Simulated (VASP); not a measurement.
# Ba2C (Fm-3m) in VASP: notebook

Ba2C is run at these levels: r2SCAN, PBE, PBEsol; tasks: single point, relaxation of cell and atoms.

Everything below comes from runs of VASP 6.6.1. Logs are shortened: lines on timing, memory, paths and dates and some standing lists are left out, and cuts for length are marked.

### Step 1. The cell of the first run

The structure is cubic, space group Fm-3m (No. 225). The conventional cell has a = 7.013 Å, b = 7.013 Å, c = 7.013 Å, α = 90.00°, β = 90.00°, γ = 90.00°. C (site symmetry m-3m) has 8 Ba at 3.04 Å within 4.0 Å. Ba (site symmetry -43m) has 4 C at 3.04 Å and 6 Ba at 3.51 Å within 4.0 Å.

### Step 2. Single point, r2SCAN

POSCAR

```
Ba2C
1.0
    0.0000000000      3.5066490138      3.5066490138
    3.5066490138      0.0000000000      3.5066490138
    3.5066490138      3.5066490138      0.0000000000
C Ba
1 2
Direct
    0.0000000000      0.0000000000      0.0000000000
    0.2500000000      0.2500000000      0.2500000000
    0.7500000000      0.7500000000      0.7500000000
```

INCAR.step1

```
SYSTEM = Ba2C
PREC = Accurate ; ENCUT = 520
ISMEAR = -1 ; SIGMA = 0.02
LREAL = .FALSE. ; LASPH = .TRUE.
NELM = 80 ; NBANDS = 19
GGA = PE ; ALGO = Normal
EDIFF = 1E-4 ; LWAVE = .TRUE.
LCHARG = .FALSE.
```

INCAR.step2

```
SYSTEM = Ba2C
PREC = Accurate ; ENCUT = 520
EDIFF = 1E-7 ; ISMEAR = -1
SIGMA = 0.02 ; LREAL = .FALSE.
LASPH = .TRUE. ; NELM = 80
ALGO = Normal ; ISIF = 2
LWAVE = .FALSE. ; LCHARG = .TRUE.
METAGGA = R2SCAN ; LMIXTAU = .TRUE.
LELF = .TRUE. ; LVHAR = .TRUE.
NBANDS = 19 ; ISTART = 1
```

KPOINTS

```
Automatic mesh
0
G
  6 6 6
  0 0 0
```

Potentials or basis: VASP PAW PBE potentials, release 64 (C, Ba_sv).

The run is started by

```sh
$ cat potpaw_PBE.64/C/POTCAR potpaw_PBE.64/Ba_sv/POTCAR > POTCAR
$ cp INCAR.step1 INCAR
$ mpirun -np 1 vasp_std > vasp.out
$ cp INCAR.step2 INCAR
$ mpirun -np 1 vasp_std > vasp.out
```

OUTCAR:

```text
SYSTEM = Ba2C
   PREC = Accurate
   ENCUT = 520
   EDIFF = 1E-7
   ISMEAR = -1
   LREAL = .FALSE.
   LASPH = .TRUE.
   NELM = 80
   ISIF = 2
   METAGGA = R2SCAN
   ISTART = 1

 ion  position               nearest neighbor table
   1  0.000  0.000  0.000-   3 3.04   3 3.04   3 3.04   2 3.04   3 3.04   2 3.04   2 3.04   2 3.04

   2  0.250  0.250  0.250-   1 3.04   1 3.04   1 3.04   1 3.04   3 3.51   3 3.51   3 3.51   3 3.51
                             3 3.51   3 3.51
   3  0.750  0.750  0.750-   1 3.04   1 3.04   1 3.04   1 3.04   2 3.51   2 3.51   2 3.51   2 3.51
                             2 3.51   2 3.51

  LATTYP: Found a face centered cubic cell.
 ALAT       =     7.0132980276

  Lattice vectors:

 A1 = (   0.0000000000,   3.5066490138,   3.5066490138)
 A2 = (   3.5066490138,   0.0000000000,   3.5066490138)
 A3 = (   3.5066490138,   3.5066490138,   0.0000000000)

Analysis of symmetry for initial positions (statically):
=====================================================================
 Subroutine PRICEL returns:
 Original cell was already a primitive cell.

 Routine SETGRP: Setting up the symmetry group for a
 face centered cubic supercell.

 Subroutine GETGRP returns: Found 48 space group operations
 (whereof 48 operations were pure point group operations)
 out of a pool of 48 trial point group operations.

The static configuration has the point symmetry O_h .

Analysis of symmetry for dynamics (positions and initial velocities):
=====================================================================
 Subroutine PRICEL returns:
 Original cell was already a primitive cell.

 Routine SETGRP: Setting up the symmetry group for a
 face centered cubic supercell.

 Subroutine GETGRP returns: Found 48 space group operations
 (whereof 48 operations were pure point group operations)
 out of a pool of 48 trial point group operations.

The dynamic configuration has the point symmetry O_h .

 Subroutine INISYM returns: Found 48 space group operations
 (whereof 48 operations are pure point group operations),
 and found     1 'primitive' translations

----------------------------------------------------------------------------------------

                                     Primitive cell

  volume of cell :      86.2396

  direct lattice vectors                    reciprocal lattice vectors
     0.000000000  3.506649014  3.506649014    -0.142586269  0.142586269  0.142586269
     3.506649014  0.000000000  3.506649014     0.142586269 -0.142586269  0.142586269
     3.506649014  3.506649014  0.000000000     0.142586269  0.142586269 -0.142586269

  length of vectors
     4.959150594  4.959150594  4.959150594     0.246966663  0.246966663  0.246966663

  position of ions in fractional coordinates (direct lattice)
     0.000000000  0.000000000  0.000000000
     0.250000000  0.250000000  0.250000000
     0.750000000  0.750000000  0.750000000

  ion indices of the primitive-cell ions
   primitive index   ion index
                 1           1
                 2           2
                 3           3

----------------------------------------------------------------------------------------

 KPOINTS: Automatic mesh

Automatic generation of k-mesh.
 Grid dimensions read from file:
 generate k-points for:    6    6    6

 Generating k-lattice:

  Cartesian coordinates                     Fractional coordinates (reciprocal lattice)
    -0.023764378  0.023764378  0.023764378     0.166666667  0.000000000  0.000000000
     0.023764378 -0.023764378  0.023764378     0.000000000  0.166666667  0.000000000
     0.023764378  0.023764378 -0.023764378     0.000000000  0.000000000  0.166666667

  Length of vectors
     0.041161110  0.041161110  0.041161110

  Shift w.r.t. Gamma in fractional coordinates (k-lattice)
     0.000000000  0.000000000  0.000000000

 Subroutine IBZKPT returns following result:
 ===========================================

 Found     16 irreducible k-points:

 Following reciprocal coordinates:
            Coordinates               Weight
  0.000000  0.000000  0.000000      1.000000
  0.166667  0.000000  0.000000      8.000000
  0.333333  0.000000  0.000000      8.000000
  0.500000  0.000000  0.000000      4.000000
  0.166667  0.166667  0.000000      6.000000
  0.333333  0.166667  0.000000     24.000000
[... 8 lines left out ...]
 -0.333333  0.333333  0.166667     24.000000
 -0.333333  0.500000  0.166667     12.000000
   k-points           NKPTS =     16   k-points in BZ     NKDIM =     16   number of bands    NBANDS=     19
   number of dos      NEDOS =    301   number of ions     NIONS =      3
   total plane-waves  NPLWV =  64000
   dimension x,y,z NGX =    40 NGY =   40 NGZ =   40
   dimension x,y,z NGXF=    80 NGYF=   80 NGZF=   80
   ions per type =               1   2
   NGX,Y,Z   is equivalent  to a cutoff of  13.41, 13.41, 13.41 a.u.
   NGXF,Y,Z  is equivalent  to a cutoff of  26.82, 26.82, 26.82 a.u.
 SYSTEM =  Ba2C
   PREC   = accura    normal or accurate (medium, high low for compatibility)
   ISTART =      1    job   : 0-new  1-cont  2-samecut
   ICHARG =      0    charge: 1-file 2-atom 10-const
   ISPIN  =      1    spin polarized calculation?
   LNONCOLLINEAR =      F non collinear calculations
   LSORBIT =      F    spin-orbit coupling
   LASPH  =      T    aspherical Exc in radial PAW
   ENCUT  =  520.0 eV  38.22 Ry    6.18 a.u.   9.22  9.22  9.22*2*pi/ulx,y,z
   NELM   =     80;   NELMIN=  2; NELMDL=  0     # of ELM steps
   EDIFF  = 0.1E-06   stopping-criterion for ELM
   LREAL  =      F    real-space projection
   EDIFFG = 0.1E-05   stopping-criterion for IOM
   NSW    =      0    number of steps for IOM
   IBRION =     -1    ionic relax: 0-MD 1-quasi-New 2-CG
   NFREE  =      0    steps in history (QN), initial steepest desc. (CG)
   ISIF   =      2    stress and relaxation
   ISYM   =      2    0-nonsym 1-usesym 2-fastsym
   POTIM  = 0.5000    time-step for ionic-motion
   TEBEG  =    0.0;   TEEND  =   0.0 temperature during run
   PSTRESS=    0.0 pullay stress
   NELECT =      24.0000    total number of electrons
   NUPDOWN=      -1.0000    fix difference up-down
   EMIN   =  10.00;   EMAX   =-10.00  energy-range for DOS
   EFERMI =   0.00;   METHOD = LEGACY
   ISMEAR =    -1;   SIGMA  =   0.02  broadening in eV -4-tet -1-fermi 0-gaus
   EFERMI_NEDOS =   21; number of points for ismear=-14 and -15
   IALGO  =     38    algorithm
   IMIX   =      4    mixing-type and parameters
     AMIX     =   0.40;   BMIX     =  1.00
     AMIX_MAG =   1.60;   BMIX_MAG =  1.00
  volume/ion in A,a.u.               =      28.75       193.99
  Fermi-wavevector in a.u.,A,eV,Ry     =   1.068832  2.019800 15.543333  1.142403
  Thomas-Fermi vector in A             =   2.204493
   LORBIT       =      0    0 simple, 1 ext, 2 COOP (PROOUT), +10 PAW based schemes
   METAGGA = R2SCAN    functional components
   LHFCALC =     F    Hartree Fock is set to
   AEXX    =    0.0000 exact exchange contribution
   IVDW    =     0    specifies the selected vdW correction
   LEPSILON=     F    determine dielectric tensor
   LRPA    =     F    only Hartree local field effects (RPA)
 non-spin polarized calculation
  energy-cutoff  :      520.00
  volume of cell :       86.24
 maximum number of plane-waves:      2346
 NGX is ok and might be reduce to    40

 number of electron      23.9999999 magnetization

 Free energy of the ion-electron system (eV)
  ---------------------------------------------------
  ext. energy  EPLUGINS =         0.00000000
  ---------------------------------------------------
  free energy    TOTEN  =       -60.90119180 eV

  energy without entropy =      -60.89979005  energy(sigma->0) =      -60.90049093

 E-fermi :   3.4753     XC(G=0):  -9.7235

 val. band max:        3.3136683255   @ k =   0.5000   0.5000   0.0000
 cond. band min:       3.4921399393   @ k =   0.5000   0.5000   0.0000
 fundamental gap:      0.1784716138
 Fermi energy:         3.4753273874

 k-point     1 :       0.0000    0.0000    0.0000
  band No.  band energies     occupation
      1     -25.9116      2.00000
      2     -25.2489      2.00000
      3     -11.0259      2.00000
      4     -11.0259      2.00000
      5     -11.0259      2.00000
      6      -9.8049      2.00000
[... 11 lines left out ...]
     18       8.2972      0.00000
     19      11.0162      0.00000

 k-point     2 :       0.1667    0.0000    0.0000
  band No.  band energies     occupation
      1     -25.8668      2.00000
      2     -25.2928      2.00000
      3     -10.9962      2.00000
      4     -10.9666      2.00000
      5     -10.9666      2.00000
      6     -10.0026      2.00000
[... 11 lines left out ...]
     18       8.0752      0.00000
     19      10.7964      0.00000

 k-point     3 :       0.3333    0.0000    0.0000
  band No.  band energies     occupation
      1     -25.7446      2.00000
      2     -25.4131      2.00000
      3     -10.9094      2.00000
      4     -10.7909      2.00000
      5     -10.7909      2.00000
      6     -10.3820      2.00000
[... 11 lines left out ...]
     18       7.3881      0.00000
     19       9.5396      0.00000

 k-point     4 :       0.5000    0.0000    0.0000
  band No.  band energies     occupation
      1     -25.5787      2.00000
      2     -25.5781      2.00000
      3     -10.8022      2.00000
      4     -10.6194      2.00000
      5     -10.5302      2.00000
      6     -10.5302      2.00000
[... 11 lines left out ...]
     18       7.6554      0.00000
     19       7.6554      0.00000

 k-point     5 :       0.1667    0.1667    0.0000
  band No.  band energies     occupation
      1     -25.8553      2.00000
      2     -25.3029      2.00000
      3     -11.1103      2.00000
      4     -11.1103      2.00000
      5     -10.6624      2.00000
      6     -10.4066      2.00000
[... 11 lines left out ...]
     18       7.6740      0.00000
     19      10.1836      0.00000

 k-point     6 :       0.3333    0.1667    0.0000
  band No.  band energies     occupation
      1     -25.7685      2.00000
      2     -25.3859      2.00000
      3     -11.1430      2.00000
      4     -11.1072      2.00000
      5     -10.8755      2.00000
      6     -10.3122      2.00000
[... 11 lines left out ...]
     18       8.1985      0.00000
     19       8.3214      0.00000

 k-point     7 :       0.5000    0.1667    0.0000
  band No.  band energies     occupation
      1     -25.6312      2.00000
      2     -25.5208      2.00000
      3     -11.2305      2.00000
      4     -11.0192      2.00000
      5     -10.9414      2.00000
      6     -10.1477      2.00000
[... 11 lines left out ...]
     18       8.3412      0.00000
     19       8.6545      0.00000

 k-point     8 :      -0.3333    0.1667    0.0000
  band No.  band energies     occupation
      1     -25.6725      2.00000
      2     -25.4810      2.00000
      3     -11.3103      2.00000
      4     -10.7971      2.00000
      5     -10.6329      2.00000
      6     -10.4747      2.00000
[... 80 lines left out ...]
 k-point    12 :      -0.3333    0.3333    0.0000
  band No.  band energies     occupation
      1     -25.5731      2.00000
      2     -25.5726      2.00000
      3     -11.6174      2.00000
      4     -11.1181      2.00000
      5     -11.0134      2.00000
      6     -10.0661      2.00000
[... 11 lines left out ...]
     18       7.8906      0.00000
     19       8.6992      0.00000

 k-point    13 :       0.5000    0.5000    0.0000
  band No.  band energies     occupation
      1     -25.6787      2.00000
      2     -25.4588      2.00000
      3     -11.8125      2.00000
      4     -11.3471      2.00000
      5     -11.3471      2.00000
      6      -9.5890      2.00000
[... 11 lines left out ...]
     18       8.1633      0.00000
     19       8.1730      0.00000

 k-point    14 :       0.5000    0.3333    0.1667
  band No.  band energies     occupation
      1     -25.6847      2.00000
      2     -25.4639      2.00000
      3     -11.4175      2.00000
      4     -11.2611      2.00000
      5     -10.8888      2.00000
      6     -10.1665      2.00000
[... 11 lines left out ...]
     18       8.3289      0.00000
     19       8.7752      0.00000

 k-point    15 :      -0.3333    0.3333    0.1667
  band No.  band energies     occupation
      1     -25.5729      2.00000
      2     -25.5728      2.00000
      3     -11.5391      2.00000
      4     -11.3857      2.00000
      5     -10.5535      2.00000
      6     -10.5468      2.00000
[... 11 lines left out ...]
     18       7.9480      0.00000
     19       8.8184      0.00000

 k-point    16 :      -0.3333    0.5000    0.1667
  band No.  band energies     occupation
      1     -25.6254      2.00000
      2     -25.5155      2.00000
      3     -11.7235      2.00000
      4     -11.4528      2.00000
      5     -10.9589      2.00000
      6     -10.0893      2.00000
[... 11 lines left out ...]
     18       7.9289      0.00000
     19       8.7637      0.00000

------------------------ aborting loop because EDIFF is reached ----------------------------------------

  FORCE on cell =-STRESS in cart. coord.  units (eV):
  Direction    XX          YY          ZZ          XY          YZ          ZX
  --------------------------------------------------------------------------------------
  -------------------------------------------------------------------------------------
  Total        0.7244765      0.7244765      0.7244765     -0.0000000     -0.0000000      0.0000000
  in kB       13.4594708     13.4594708     13.4594708     -0.0000000     -0.0000000      0.0000000
  external PRESSURE =      13.4594708 kB  Pullay stress =       0.0000000 kB

 VOLUME and BASIS-vectors are now :
 -----------------------------------------------------------------------------
  energy-cutoff  :      520.00
  volume of cell :       86.24
      direct lattice vectors                 reciprocal lattice vectors
     0.000000000  3.506649014  3.506649014    -0.142586269  0.142586269  0.142586269
     3.506649014  0.000000000  3.506649014     0.142586269 -0.142586269  0.142586269
     3.506649014  3.506649014  0.000000000     0.142586269  0.142586269 -0.142586269

 POSITION                                       TOTAL-FORCE (eV/Angst)
 -----------------------------------------------------------------------------------
      0.00000      0.00000      0.00000        -0.000000      0.000000     -0.000000
      1.75332      1.75332      1.75332        -0.000000     -0.000000     -0.000000
      5.25997      5.25997      5.25997         0.000000      0.000000      0.000000
 -----------------------------------------------------------------------------------
    total drift:                                0.000000     -0.000000      0.000000

  FREE ENERGIE OF THE ION-ELECTRON SYSTEM (eV)
  ---------------------------------------------------
  free  energy   TOTEN  =       -60.9011918018 eV

  energy  without entropy=      -60.8997900514  energy(sigma->0) =      -60.90049093
```

Wall time 2.5 min (1 thread of Intel Xeon 8481C, shared host); peak memory 0.26 GiB.

Results:

- Free energy: -60.9012 eV
- Pressure: 1.3 GPa
- Band gap on the k mesh: zero (filled and empty bands touch)

Levels at points of the mesh, in eV from the Fermi level:
```csv
k point,band 8,band 9,band 10,band 11,band 12,band 13,band 14,band 15,band 16,band 17
"(0.00, 0.00, 0.00)",-13.28,-8.74,-2.06,-2.06,-2.06,0.34,0.36,0.36,4.82,4.82
"(0.50, 0.00, 0.00)",-13.98,-8.17,-0.84,-0.84,-0.73,1.35,2.42,2.42,4.18,4.18
"(0.50, 0.50, 0.00)",-12.88,-8.27,-1.65,-0.16,0.02,0.02,1.34,1.99,4.60,4.60
```

Caveat: the structure was generated, so it needn't be the stable form of Ba2C; the PAW data sets were made with another functional, which shifts forces and pressure a little; spin-orbit coupling is left out, which moves the levels of the heavy elements.

### Step 3. Single point, PBE

This run uses another cell than the first one, of 28.99 Å³/atom.

INCAR

```
PREC     = Accurate       # precision mode
ENCUT    = 520            # plane-wave cutoff, eV
EDIFF    = 1E-6           # SCF threshold, eV
ISMEAR   = -1             # smearing method
SIGMA    = 0.02           # smearing width, eV
LREAL    = F              # projectors in reciprocal space
LASPH    = T              # aspherical terms in the spheres
NELM     = 80             # most SCF steps
ALGO     = Normal         # electronic algorithm
ISIF     = 2              # what is computed and relaxed
LWAVE    = F              # write WAVECAR
LCHARG   = F              # write CHGCAR
GGA      = PE             # functional
NBANDS   = 19             # bands
```

KPOINTS

```
regular mesh
0
Gamma
  6 6 6
```

POSCAR

```
Ba2C
1.0
    0.0000000000      3.5166858892      3.5166858892
    3.5166858892      0.0000000000      3.5166858892
    3.5166858892      3.5166858892      0.0000000000
C Ba
1 2
Direct
    0.0000000000      0.0000000000      0.0000000000
    0.2500000000      0.2500000000      0.2500000000
    0.7500000000      0.7500000000      0.7500000000
```

Potentials or basis: VASP PAW PBE potentials, release 64 (C, Ba_sv).

The run is started by

```sh
$ cat potpaw_PBE.64/C/POTCAR potpaw_PBE.64/Ba_sv/POTCAR > POTCAR
$ mpirun -np 1 vasp_std > vasp.out
```

Wall time 37 s (1 thread of AMD EPYC (Zen 3), shared host); peak memory 0.21 GiB.

The run converged. Its results:

```yaml
Free_energy: -10.7949 eV
Pressure: 1.3 GPa
Band_gap_on_the_k_mesh: zero (bands 12 and 13 overlap by 0.10 eV)
```

Levels at points of the mesh, in eV from the Fermi level:
```
           k point  band 8  band 9  band 10  band 11  band 12  band 13  band 14  band 15  band 16  band 17
(0.00, 0.00, 0.00)  -12.58   -8.06    -1.85    -1.85    -1.85     0.15     0.30     0.30     4.51     4.51
(0.50, 0.00, 0.00)  -13.26   -7.50    -0.68    -0.68    -0.68     1.31     2.31     2.31     3.95     3.95
(0.50, 0.50, 0.00)  -12.20   -7.60    -1.58    -0.16     0.12     0.12     1.22     1.76     4.34     4.39
```

Caveat: the structure was generated, so it needn't be the stable form of Ba2C; spin-orbit coupling is left out, which moves the levels of the heavy elements.

[end of part 1 of 2]

The gap in the log of VASP goes by the Fermi energy; the results here count the filled bands.